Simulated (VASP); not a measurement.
# CoO (R-3m) in VASP: a series of runs

Runs on CoO. Level: PBE+U. Tasks: phonons.

Program: VASP 6.6.1. These are calculated values, not measurements. Logs are shortened: lines on timing, memory, paths and dates and some standing lists are left out, and cuts for length are marked.

**1. The cell of the first run**

Symmetry: R-3m, No. 166, trigonal system. Conventional cell: a = 3.053 Å, b = 3.053 Å, c = 7.370 Å, α = 90.00°, β = 90.00°, γ = 120.00°. Within 2.8 Å of Co (site symmetry -3m) lie 6 O at 2.15 Å. O (site symmetry -3m) has 6 Co at 2.15 Å within 2.8 Å.

**2. Phonons, PBE+U, collinear spin, ferromagnetic start (9.92 Å³/atom)**

INCAR

```
ALGO = Normal ; EDIFF = 1E-8
ENCUT = 520 ; GGA = PE
IBRION = 6 ; ISIF = 2
ISMEAR = 0 ; ISPIN = 2
LASPH = True ; LCHARG = False
LDAU = True ; LDAUJ = 0 0
LDAUL = 2 -1 ; LDAUPRINT = 1
LDAUTYPE = 2 ; LDAUU = 3.32 0
LMAXMIX = 4 ; LORBIT = 11
LREAL = False ; LWAVE = False
MAGMOM = 2.87 0.25 ; NBANDS = 18
NELM = 150 ; NFREE = 2
NSW = 1 ; POTIM = 0.015
PREC = Accurate ; SIGMA = 0.02
```

KPOINTS

```
k-points
0
Gamma
  12 12 12
```

POSCAR

```
CoO
1.0
    1.5265992070      0.8813824631      2.4568262696
   -1.5265992070      0.8813824631      2.4568262696
    0.0000000000     -1.7627649263      2.4568262696
Co O
1 1
Direct
    0.0000000000      0.0000000000      0.0000000000
    0.5000000000      0.5000000000      0.5000000000
```

Potentials or basis: VASP PAW PBE potentials, release 64 (Co, O).

Command:

```
$ cat potpaw_PBE.64/Co/POTCAR potpaw_PBE.64/O/POTCAR > POTCAR
$ mpirun -np 1 vasp_std > vasp.out
```

OUTCAR:

```text
EDIFF = 1E-8
   ENCUT = 520
   GGA = PE
   IBRION = 6
   ISIF = 2
   ISMEAR = 0
   ISPIN = 2
   LASPH = True
   LORBIT = 11
   LREAL = False
   NELM = 150
   NFREE = 2
   NSW = 1
   POTIM = 0.015
   PREC = Accurate

 ion  position               nearest neighbor table
   1  0.000  0.000  0.000-   2 2.15   2 2.15   2 2.15   2 2.15   2 2.15   2 2.15
   2  0.500  0.500  0.500-   1 2.15   1 2.15   1 2.15   1 2.15   1 2.15   1 2.15

  LATTYP: Found a trigonal (rhomboedric) cell.
 ALAT       =     3.0237948846
 COS(alpha) =     0.4902286725

  Lattice vectors:

 A1 = (   1.5265992070,   0.8813824631,   2.4568262696)
 A2 = (  -1.5265992070,   0.8813824631,   2.4568262696)
 A3 = (   0.0000000000,  -1.7627649263,   2.4568262696)

Analysis of symmetry for initial positions (statically):
=====================================================================
 Subroutine PRICEL returns:
 Original cell was already a primitive cell.

 Routine SETGRP: Setting up the symmetry group for a
 trigonal (rhombohedral) supercell.

 Subroutine GETGRP returns: Found 12 space group operations
 (whereof 12 operations were pure point group operations)
 out of a pool of 12 trial point group operations.

The static configuration has the point symmetry D_3d.

Analysis of symmetry for dynamics (positions and initial velocities):
=====================================================================
 Subroutine PRICEL returns:
 Original cell was already a primitive cell.

 Routine SETGRP: Setting up the symmetry group for a
 trigonal (rhombohedral) supercell.

 Subroutine GETGRP returns: Found 12 space group operations
 (whereof 12 operations were pure point group operations)
 out of a pool of 12 trial point group operations.

The dynamic configuration has the point symmetry D_3d.

Analysis of structural, dynamic, and magnetic symmetry:
=====================================================================
 Subroutine PRICEL returns:
 Original cell was already a primitive cell.

 Routine SETGRP: Setting up the symmetry group for a
 trigonal (rhombohedral) supercell.

 Subroutine GETGRP returns: Found 12 space group operations
 (whereof 12 operations were pure point group operations)
 out of a pool of 12 trial point group operations.

The overall configuration has the point symmetry D_3d.

 Subroutine INISYM returns: Found 12 space group operations
 (whereof 12 operations are pure point group operations),
 and found     1 'primitive' translations

----------------------------------------------------------------------------------------

                                     Primitive cell

  volume of cell :      19.8342

  direct lattice vectors                    reciprocal lattice vectors
     1.526599207  0.881382463  2.456826270     0.327525390  0.189096872  0.135676396
    -1.526599207  0.881382463  2.456826270    -0.327525390  0.189096872  0.135676396
     0.000000000 -1.762764926  2.456826270     0.000000000 -0.378193744  0.135676396

  length of vectors
     3.023794885  3.023794885  3.023794885     0.401794216  0.401794216  0.401794216

  position of ions in fractional coordinates (direct lattice)
     0.000000000  0.000000000  0.000000000
     0.500000000  0.500000000  0.500000000

  ion indices of the primitive-cell ions
[... 123 lines left out ...]
  ---------------------------------------------------
  ext. energy  EPLUGINS =         0.00000000
  ---------------------------------------------------
  free energy    TOTEN  =       -11.48248091 eV

  energy without entropy =      -11.48215815  energy(sigma->0) =      -11.48231953

------------------------ aborting loop because EDIFF is reached ----------------------------------------

  FORCE on cell =-STRESS in cart. coord.  units (eV):
  Direction    XX          YY          ZZ          XY          YZ          ZX
  --------------------------------------------------------------------------------------
  -------------------------------------------------------------------------------------
  Total       -0.5087295     -0.5087295     -0.5984754      0.0000000      0.0000000      0.0000000
  in kB      -41.0943733    -41.0943733    -48.3439079      0.0000000      0.0000000      0.0000000
  external PRESSURE =     -43.5108848 kB  Pullay stress =       0.0000000 kB
[... 269 lines left out ...]
  FREE ENERGIE OF THE ION-ELECTRON SYSTEM (eV)
  ---------------------------------------------------
  free  energy   TOTEN  =       -11.4821210836 eV

  energy  without entropy=      -11.4817981733  energy(sigma->0) =      -11.48195963

atom =   1  type =  1  l = 2

 onsite density matrix

spin component  1

  0.9820 -0.0000  0.0000 -0.0192  0.0000
 -0.0000  0.9950 -0.0000 -0.0000 -0.0192
  0.0000 -0.0000  0.9660 -0.0000  0.0000
 -0.0192 -0.0000 -0.0000  0.9950  0.0000
  0.0000 -0.0192  0.0000  0.0000  0.9820

spin component  2

  0.4686  0.0000 -0.0000  0.1233  0.0000
  0.0000  0.1666 -0.0000  0.0000  0.1233
 -0.0000 -0.0000  0.9576 -0.0000  0.0000
  0.1233  0.0000 -0.0000  0.1666 -0.0000
  0.0000  0.1233  0.0000 -0.0000  0.4686

 occupancies and eigenvectors

  o =  0.1226  v =  0.0000  0.0000  0.0000  0.0000  0.0000 -0.3358  0.0000 -0.0000  0.9419  0.0000      0.0000  0.0000  0.0000  0.0000  0.0000  0.0000  0.0000  0.0000  0.0000  0.0000
  o =  0.1226  v =  0.0000  0.0000  0.0000  0.0000  0.0000  0.0000  0.9419  0.0000 -0.0000 -0.3358      0.0000  0.0000  0.0000  0.0000  0.0000  0.0000  0.0000  0.0000  0.0000  0.0000
  o =  0.5125  v =  0.0000  0.0000  0.0000  0.0000  0.0000 -0.9419 -0.0000  0.0000 -0.3358 -0.0000      0.0000  0.0000  0.0000  0.0000  0.0000  0.0000  0.0000  0.0000  0.0000  0.0000
  o =  0.5125  v =  0.0000  0.0000  0.0000  0.0000  0.0000  0.0000  0.3358 -0.0000 -0.0000  0.9419      0.0000  0.0000  0.0000  0.0000  0.0000  0.0000  0.0000  0.0000  0.0000  0.0000
  o =  0.9576  v =  0.0000  0.0000  0.0000  0.0000  0.0000  0.0000 -0.0000  1.0000 -0.0000  0.0000      0.0000  0.0000  0.0000  0.0000  0.0000  0.0000  0.0000  0.0000  0.0000  0.0000
  o =  0.9660  v =  0.0000 -0.0000  1.0000  0.0000 -0.0000  0.0000  0.0000  0.0000  0.0000  0.0000      0.0000  0.0000  0.0000  0.0000  0.0000  0.0000  0.0000  0.0000  0.0000  0.0000
  o =  0.9683  v = -0.8129  0.0000  0.0000 -0.5824  0.0000  0.0000  0.0000  0.0000  0.0000  0.0000      0.0000  0.0000  0.0000  0.0000  0.0000  0.0000  0.0000  0.0000  0.0000  0.0000
  o =  0.9683  v =  0.0000  0.5824  0.0000  0.0000  0.8129  0.0000  0.0000  0.0000  0.0000  0.0000      0.0000  0.0000  0.0000  0.0000  0.0000  0.0000  0.0000  0.0000  0.0000  0.0000
  o =  1.0087  v =  0.5824  0.0000  0.0000 -0.8129  0.0000  0.0000  0.0000  0.0000  0.0000  0.0000      0.0000  0.0000  0.0000  0.0000  0.0000  0.0000  0.0000  0.0000  0.0000  0.0000
  o =  1.0087  v =  0.0000  0.8129 -0.0000 -0.0000 -0.5824  0.0000  0.0000  0.0000  0.0000  0.0000      0.0000  0.0000  0.0000  0.0000  0.0000  0.0000  0.0000  0.0000  0.0000  0.0000

--------------------------------------- Ionic step        9  -------------------------------------------

 number of electron      15.0000004 magnetization       3.0000002

 Free energy of the ion-electron system (eV)
  ---------------------------------------------------
  ext. energy  EPLUGINS =         0.00000000
  ---------------------------------------------------
  free energy    TOTEN  =       -11.48212109 eV

  energy without entropy =      -11.48179818  energy(sigma->0) =      -11.48195963

 E-fermi :   7.3633     XC(G=0): -12.2315

 val. band max:        7.3616265480   @ k =  -0.2500   0.0833   0.0000
 cond. band min:       7.3645717381   @ k =   0.3333   0.0833   0.0833
 fundamental gap:      0.0029451901
 Fermi energy:         7.3633365110

 spin component 1

 k-point     1 :       0.0000    0.0000    0.0000
  band No.  band energies     occupation
      1     -12.2377      1.00000
      2       2.4714      1.00000
      3       2.4714      1.00000
      4       2.6956      1.00000
      5       2.6956      1.00000
      6       3.4003      1.00000
[... 1032 lines left out ...]
  FREE ENERGIE OF THE ION-ELECTRON SYSTEM (eV)
  ---------------------------------------------------
  free  energy   TOTEN  =       -11.4821210893 eV

  energy  without entropy=      -11.4817981805  energy(sigma->0) =      -11.48195963

 INTERNAL STRAIN TENSORS FROM DISPLACED ATOMS
 ============================================

 INTERNAL STRAIN TENSOR FOR ION    1 for displacements in x,y,z  (eV/Angst):
          X           Y           Z          XY          YZ          ZX
  --------------------------------------------------------------------------------
  x     0.00000     0.00000     0.00000     0.00000     0.00000     0.00000
  y     0.00000     0.00000     0.00000     0.00000     0.00000     0.00000
  z     0.00000     0.00000     0.00000     0.00000     0.00000     0.00000

 INTERNAL STRAIN TENSOR FOR ION    2 for displacements in x,y,z  (eV/Angst):
          X           Y           Z          XY          YZ          ZX
  --------------------------------------------------------------------------------
  x     0.00000     0.00000     0.00000     0.00000     0.00000     0.00000
  y     0.00000     0.00000     0.00000     0.00000     0.00000     0.00000
  z     0.00000     0.00000     0.00000     0.00000     0.00000     0.00000

 Eigenvectors and eigenvalues of the dynamical matrix
 ----------------------------------------------------

   1 f  =    8.722015 THz    54.802038 2PiTHz  290.935114 cm-1    36.071341 meV
             X         Y         Z           dx          dy          dz
      0.000000  0.000000  0.000000     0.000001   -0.462731    0.000000
      0.000000 -0.000000  3.685239    -0.000002    0.886499   -0.000000
[... 21 lines left out ...]
   6 f/i=    0.006337 THz     0.039818 2PiTHz    0.211387 cm-1     0.026209 meV
             X         Y         Z           dx          dy          dz
      0.000000  0.000000  0.000000    -0.523051   -0.715750    0.000000
      0.000000 -0.000000  3.685239    -0.273020   -0.373604    0.000000

 ELASTIC MODULI CONTR FROM IONIC RELAXATION (kBar)
 Direction    XX          YY          ZZ          XY          YZ          ZX
 --------------------------------------------------------------------------------
 XX           0.0000      0.0000      0.0000      0.0000      0.0000      0.0000
 YY           0.0000      0.0000      0.0000      0.0000      0.0000      0.0000
 ZZ           0.0000      0.0000      0.0000      0.0000      0.0000      0.0000
 XY           0.0000      0.0000      0.0000      0.0000      0.0000      0.0000
 YZ           0.0000      0.0000      0.0000      0.0000      0.0000      0.0000
 ZX           0.0000      0.0000      0.0000      0.0000      0.0000      0.0000
 --------------------------------------------------------------------------------

 total charge

# of ion       s       p       d       tot
------------------------------------------
    1        0.291   0.346   7.125   7.762
    2        1.553   3.434   0.000   4.987
--------------------------------------------------
tot          1.844   3.780   7.125  12.749

 magnetization (x)

# of ion       s       p       d       tot
------------------------------------------
    1        0.021   0.016   2.691   2.728
    2        0.022   0.227   0.000   0.250
--------------------------------------------------
tot          0.043   0.244   2.691   2.977
```

It took 16 min on 1 thread of AMD EPYC 9R45 (Zen 5), shared host; peak memory 0.5 GiB.

What came out:

```
Net moment                                              : 3.00 μB per cell
Site moments                                            : Co +2.73; O +0.25 μB
Valence electrons inside the program's atomic spheres   : Co 7.76; O 4.99
Highest phonon frequency at Γ, LO-TO splitting left out : 291 cm⁻¹
```

Phonon frequencies in cm⁻¹ (negative: imaginary):
| q point | frequencies |
| --- | --- |
| (0.000, 0.000, 0.000) | 0 0 0 263 291 291 |

Eigenvalues of the final occupation matrices:
```csv
site,spin,trace,eigenvalues
site 1 d,1,4.92,0.97 0.97 0.97 1.01 1.01
site 1 d,2,2.23,0.12 0.12 0.51 0.51 0.96
```

Caveat: the cell stands under pressure or tension, which shifts response properties; a cell with one magnetic atom can't hold antiferromagnetic order, which such compounds often take.

**3. Phonons, PBE+U, collinear spin, ferromagnetic start**

This run uses another cell than the first one, of 10.12 Å³/atom.

INCAR

```
SYSTEM = CoO
ALGO = Normal
EDIFF = 1E-8
ENCUT = 520
GGA = PE
IBRION = 6
ISIF = 2
ISMEAR = 0
ISPIN = 2
LASPH = .TRUE.
LCHARG = .FALSE.
LDAU = .TRUE.
LDAUJ = 0 0
LDAUL = 2 -1
LDAUPRINT = 1
LDAUTYPE = 2
LDAUU = 3.32 0
LMAXMIX = 4
LORBIT = 11
LREAL = .FALSE.
LWAVE = .FALSE.
MAGMOM = 2.88 0.24
NBANDS = 18
NELM = 150
NFREE = 2
NSW = 1
POTIM = 0.015
PREC = Accurate
SIGMA = 0.02
```

KPOINTS

```
k-points
0
G
  12 12 12
  0 0 0
```

POSCAR

```
CoO
1.0
    1.5369143794      0.8873379307      2.4734269507
   -1.5369143794      0.8873379307      2.4734269507
    0.0000000000     -1.7746758614      2.4734269507
Co O
1 1
Direct
    0.0000000000      0.0000000000      0.0000000000
    0.5000000000      0.5000000000      0.5000000000
```

Potentials or basis: VASP PAW PBE potentials, release 64 (Co, O).

Command:

```
$ cat potpaw_PBE.64/Co/POTCAR potpaw_PBE.64/O/POTCAR > POTCAR
$ mpirun -np 1 vasp_std > vasp.out
```

OUTCAR:

```text
SYSTEM = CoO
   EDIFF = 1E-8
   ENCUT = 520
   GGA = PE
   IBRION = 6
   ISIF = 2
   ISMEAR = 0
   ISPIN = 2
   LASPH = .TRUE.
   LORBIT = 11
   LREAL = .FALSE.
   NELM = 150
   NFREE = 2
   NSW = 1
   POTIM = 0.015
   PREC = Accurate

 ion  position               nearest neighbor table
   1  0.000  0.000  0.000-   2 2.16   2 2.16   2 2.16   2 2.16   2 2.16   2 2.16
   2  0.500  0.500  0.500-   1 2.16   1 2.16   1 2.16   1 2.16   1 2.16   1 2.16

  LATTYP: Found a trigonal (rhomboedric) cell.
 ALAT       =     3.0442265509
 COS(alpha) =     0.4902286725

  Lattice vectors:

 A1 = (   1.5369143794,   0.8873379307,   2.4734269507)
 A2 = (  -1.5369143794,   0.8873379307,   2.4734269507)
 A3 = (   0.0000000000,  -1.7746758614,   2.4734269507)

Analysis of symmetry for initial positions (statically):
=====================================================================
 Subroutine PRICEL returns:
 Original cell was already a primitive cell.

 Routine SETGRP: Setting up the symmetry group for a
 trigonal (rhombohedral) supercell.

 Subroutine GETGRP returns: Found 12 space group operations
 (whereof 12 operations were pure point group operations)
 out of a pool of 12 trial point group operations.

The static configuration has the point symmetry D_3d.

Analysis of symmetry for dynamics (positions and initial velocities):
=====================================================================
 Subroutine PRICEL returns:
 Original cell was already a primitive cell.

 Routine SETGRP: Setting up the symmetry group for a
 trigonal (rhombohedral) supercell.

 Subroutine GETGRP returns: Found 12 space group operations
 (whereof 12 operations were pure point group operations)
 out of a pool of 12 trial point group operations.

[... 491 lines left out ...]
  ---------------------------------------------------
  ext. energy  EPLUGINS =         0.00000000
  ---------------------------------------------------
  free energy    TOTEN  =       -11.46766157 eV

  energy without entropy =      -11.46733890  energy(sigma->0) =      -11.46750024

 E-fermi :   7.0974     XC(G=0): -12.1176

 val. band max:        7.0968759823   @ k =   0.3333   0.0833   0.0833
 cond. band min:       7.0985114897   @ k =  -0.1667   0.1667   0.0000
 fundamental gap:      0.0016355074
 Fermi energy:         7.0973738887

 spin component 1

 k-point     1 :       0.0000    0.0000    0.0000
  band No.  band energies     occupation
      1     -12.3376      1.00000
      2       2.2210      1.00000
      3       2.2210      1.00000
      4       2.4582      1.00000
      5       2.4582      1.00000
      6       3.1563      1.00000
[... 1032 lines left out ...]
  FREE ENERGIE OF THE ION-ELECTRON SYSTEM (eV)
  ---------------------------------------------------
  free  energy   TOTEN  =       -11.4676615733 eV

  energy  without entropy=      -11.4673388981  energy(sigma->0) =      -11.46750024

 INTERNAL STRAIN TENSORS FROM DISPLACED ATOMS
 ============================================

 INTERNAL STRAIN TENSOR FOR ION    1 for displacements in x,y,z  (eV/Angst):
          X           Y           Z          XY          YZ          ZX
  --------------------------------------------------------------------------------
  x     0.00000     0.00000     0.00000     0.00000     0.00000     0.00000
  y     0.00000     0.00000     0.00000     0.00000     0.00000     0.00000
  z     0.00000     0.00000     0.00000     0.00000     0.00000     0.00000

 INTERNAL STRAIN TENSOR FOR ION    2 for displacements in x,y,z  (eV/Angst):
          X           Y           Z          XY          YZ          ZX
  --------------------------------------------------------------------------------
  x     0.00000     0.00000     0.00000     0.00000     0.00000     0.00000
  y     0.00000     0.00000     0.00000     0.00000     0.00000     0.00000
  z     0.00000     0.00000     0.00000     0.00000     0.00000     0.00000

 Eigenvectors and eigenvalues of the dynamical matrix
 ----------------------------------------------------

   1 f  =    8.191026 THz    51.465737 2PiTHz  273.223230 cm-1    33.875348 meV
             X         Y         Z           dx          dy          dz
      0.000000  0.000000  0.000000     0.000000    0.462831    0.000000
      0.000000  0.000000  3.710140    -0.000000   -0.886447    0.000000
[... 21 lines left out ...]
   6 f/i=    0.008275 THz     0.051994 2PiTHz    0.276026 cm-1     0.034223 meV
             X         Y         Z           dx          dy          dz
      0.000000  0.000000  0.000000     0.000000   -0.000000    0.886312
      0.000000  0.000000  3.710140    -0.000000   -0.000000    0.463088

 ELASTIC MODULI CONTR FROM IONIC RELAXATION (kBar)
 Direction    XX          YY          ZZ          XY          YZ          ZX
 --------------------------------------------------------------------------------
 XX           0.0000      0.0000      0.0000      0.0000      0.0000      0.0000
 YY           0.0000      0.0000      0.0000      0.0000      0.0000      0.0000
 ZZ           0.0000      0.0000      0.0000      0.0000      0.0000      0.0000
 XY           0.0000      0.0000      0.0000      0.0000      0.0000      0.0000
 YZ           0.0000      0.0000      0.0000      0.0000      0.0000      0.0000
 ZX           0.0000      0.0000      0.0000      0.0000      0.0000      0.0000
 --------------------------------------------------------------------------------

 total charge

# of ion       s       p       d       tot
------------------------------------------
    1        0.286   0.333   7.113   7.732
    2        1.553   3.423   0.000   4.977
--------------------------------------------------
tot          1.839   3.757   7.113  12.708

 magnetization (x)

# of ion       s       p       d       tot
------------------------------------------
    1        0.020   0.016   2.692   2.729
    2        0.021   0.226   0.000   0.247
--------------------------------------------------
tot          0.042   0.242   2.692   2.976
```

Run time: 15 min. Hardware: 1 thread of AMD EPYC 9R45 (Zen 5), shared host; peak memory 0.51 GiB.

Results:

| Item | Value |
| --- | --- |
| Net moment | 3.00 μB per cell |
| Site moments | Co +2.73; O +0.25 μB |
| Valence electrons inside the program's atomic spheres | Co 7.73; O 4.98 |
| Highest phonon frequency at Γ, LO-TO splitting left out | 273 cm⁻¹ |

Phonon frequencies in cm⁻¹ (negative: imaginary):
```tsv
q point	frequencies
(0.000, 0.000, 0.000)	0 0 0 244 273 273
```

Eigenvalues of the final occupation matrices:
| site | spin | trace | eigenvalues |
| --- | --- | --- | --- |
| site 1 d | 1 | 4.91 | 0.97 0.97 0.97 1.01 1.01 |
| site 1 d | 2 | 2.22 | 0.12 0.12 0.51 0.51 0.96 |

Caveat: the cell stands under pressure or tension, which shifts response properties; a cell with one magnetic atom can't hold antiferromagnetic order, which such compounds often take. The state reached can hang on the start; a lower one may exist.

(Continued in part 2 of 2.)
